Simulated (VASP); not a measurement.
Input of a VASP 6.6.1 run:

The input INCAR:

```
PREC = Accurate
ENCUT = 400
EDIFF = 1E-6
ISMEAR = 0
SIGMA = 0.05
LREAL = F
LASPH = T
NELM = 120
ALGO = Normal
ISIF = 2
LWAVE = F
LCHARG = F
LDIPOL = T
IDIPOL = 3
DIPOL = 0.5 0.5 0.500
GGA = PE
IVDW = 12
NBANDS = 18
GGA_COMPAT = F
NELMDL = -8
```

KPOINTS

```
regular mesh
0
Gamma
  12 12 1
```

File POSCAR:

```
PtS2
1.0
    3.4319129994      0.0000000000      0.0000000000
   -1.7159564997      2.9721238411      0.0000000000
    0.0000000000      0.0000000000     19.9287899301
Pt S
1 2
Direct
    0.0000000000      0.0000000000      0.4999999869
    0.3333333333      0.6666666667      0.5709141660
    0.3333333333      0.6666666667      0.4290858471
```

Potentials or basis: VASP PAW PBE potentials, release 64 (Pt, S).

Run with:

```sh
$ cat potpaw_PBE.64/Pt/POTCAR potpaw_PBE.64/S/POTCAR > POTCAR
$ mpirun -np 1 vasp_std > vasp.out
```

Question: What does it give for the band gap on the k mesh?

Answer: Zero (bands 11 and 12 overlap by 0.64 eV).

Question: What does it give for the largest force?

Answer: 0.039 eV/Å.

Forces in eV/Å, atoms in the order of the input:
```
Pt   0.000  0.000  0.000
S    0.000  0.000 -0.039
S    0.000  0.000  0.039
```

Caveat: spin-orbit coupling is left out, which moves the levels of the heavy elements.

The PBE+D3(BJ) single point behind this (3 atoms in its input) needed 89 s (wall time) on one MPI rank of Intel Xeon 8481C. The host was shared with other jobs.
